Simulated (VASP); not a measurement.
Ca8TiF16 (a cell with a defect), 25 atoms in the cell. The cell holds a defect, 25 atoms: a = 7.501 Å, b = 7.501 Å, c = 7.501 Å, α = 60.00°, β = 60.00°, γ = 60.00°. 

```yaml
Program: VASP 6.6.1
Task: single point
Functional: PBEsol
Potentials_or_basis: VASP PAW PBE potentials, release 64 (Ca_sv, F, Ti_sv)
Cutoff: 520 eV
k_mesh: 2 × 2 × 2
Occupations: fermi-dirac, width 0.05 eV
Spin: no spin polarisation
Dipole_correction: no
Further_INCAR_settings: ALGO = Normal; EDIFF = 1e-06; NBANDS = 120
```

Potentials or basis: VASP PAW PBE potentials, release 64 (Ca_sv, F, Ti_sv).

Run with:

```sh
$ cat potpaw_PBE.64/Ca_sv/POTCAR potpaw_PBE.64/F/POTCAR potpaw_PBE.64/Ti_sv/POTCAR > POTCAR
$ mpirun -np 1 vasp_std > vasp.out
```

Hardware: 1 thread of Oxide Virtual Turin-like Processor, with other jobs on the host.

Question: How long does it take, and how much memory?

Answer: Wall time 17 min on 1 thread of Oxide Virtual Turin-like Processor, with other jobs on the host, peak memory 0.51 GiB. Counts: scf iterations 17, k points 8.
